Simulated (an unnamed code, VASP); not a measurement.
**One calculation of CdS, two programs**

Contents of INCAR:

```
SYSTEM = CdS
ALGO = Normal
EDIFF = 1E-6
ENCUT = 520
ISIF = 2
ISMEAR = 0
LASPH = .True.
LCHARG = .False.
LREAL = .False.
LWAVE = .False.
NBANDS = 16
NELM = 100
PREC = Accurate
SIGMA = 0.05
```

File KPOINTS:

```
k-points
0
Gamma
  9 9 6
  0 0 0
```

POSCAR

```
CdS
1.0
    4.2185578918      0.0000000000      0.0000000000
   -2.1092789459      3.7271839239      0.0000000000
    0.0000000000      0.0000000000      5.8041729400
Cd S
1 1
Direct
    0.0000000000      0.0000000000      0.4426919200
    0.6666666667      0.3333333333      0.4343080800
```

Input for the unnamed code:

```yaml
crystal:
  lattice:
    - [4.2185578918, 0.0, 0.0]
    - [-2.1092789459, 3.7271839239, 0.0]
    - [0.0, 0.0, 5.80417294]
  atoms:
    - { symbol: Cd, position: [0.0, 0.0, 0.44269192] }
    - { symbol: S, position: [0.6666666667, 0.3333333333, 0.43430808] }
basis:
  ecutwfc: 420
kpoints:
  mp_grid: { grid: [9, 9, 6] }
hamiltonian:
  xc: lda
scf:
  occupations: { method: gaussian, width: 0.05 }
output:
  forces: true
  stress: true
  eigenvalues: true
```

Change from the starting cell: strain -0.0100 x Voigt [1, -1, 0, 0, 0, 0], atoms carried along.

Alike in both runs: task single point; functional LDA; k mesh 9 × 9 × 6; occupations gaussian, width 0.05 eV; no spin polarisation.

|  | VASP | unnamed code |
| --- | --- | --- |
| version | VASP 6.6.1 | unnamed code |
| potentials or method | VASP PAW LDA potentials, release 64 (Cd, S) | scalar-relativistic, plane waves, PAW |
| plane-wave cutoff (eV) | 520 | 420 |
| valence electrons in the cell | 18 | 26 |

```csv
,VASP,unnamed code,unnamed code less VASP
gap on the k mesh at the Fermi level (eV),1.26,1.23,-0.026
least direct gap on the mesh (eV),1.26,1.24,-0.026
pressure (GPa),-2.2,-2.5,-0.23
"traceless stress, the component that is largest in VASP (GPa)",2.14,2.38,+0.241
rms of the force components (eV/Å),0.082,0.078,-0.0045
```

LDA's correlation is that of Perdew and Zunger in VASP and of Perdew and Wang (1992) in the unnamed code. Atom by atom the forces differ by 0.005 eV/Å (rms over components). VASP's potentials hold 18 valence electrons a cell and the unnamed code's 26, so a difference there can come from the potentials and not from the codes.
